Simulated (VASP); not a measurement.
**PtS2: single point with LDA**

The system is PtS2, a slab with vacuum.

```xyz
3
Lattice="3.5380 0.0000 0.0000 -1.7690 3.0640 0.0000 0.0000 0.0000 29.6850" Properties=species:S:1:pos:R:3 pbc="T T T"
Pt    0.0000    0.0000    9.0000
S     0.0000    2.0427   10.2397
S     1.7690    1.0213    7.7603
```

```
Program                : VASP 6.6.1
Task                   : single point
Functional             : LDA
Potentials or basis    : VASP PAW LDA potentials, release 64 (Pt, S)
Cutoff                 : 520 eV
k mesh                 : 12 × 12 × 1
Occupations            : gaussian, width 0.01 eV
Spin                   : no spin polarisation
Dipole correction      : yes
Further INCAR settings : ALGO = Normal; EDIFF = 1e-06; NBANDS = 18
```

```json
{
  "Largest force": "0.547 eV/Å",
  "Band gap on the k mesh": "1.74 eV (least direct gap 1.89 eV)",
  "Ionisation potential of the upper face": "6.55 eV"
}
```

Forces in eV/Å, atoms in the order of the input:
```
Pt   0.000  0.000  0.000
S    0.000  0.000 -0.547
S    0.000  0.000  0.547
```

Levels at points of the mesh, in eV from the valence-band top:
| k point | band 9 | band 10 | band 11 | band 12 | band 13 | band 14 |
| --- | --- | --- | --- | --- | --- | --- |
| (0.00, 0.00, 0.00) | -0.73 | -0.22 | -0.22 | 3.24 | 3.24 | 5.44 |
| (0.50, 0.00, 0.00) | -1.97 | -1.70 | -1.43 | 2.85 | 3.01 | 5.43 |

Wall time 94 s on 1 thread of Intel(R) Xeon(R) 6975P-C (Granite Rapids), with other jobs on the host, peak memory 0.38 GiB.

Caveat: spin-orbit coupling is left out, which moves the levels of the heavy elements.
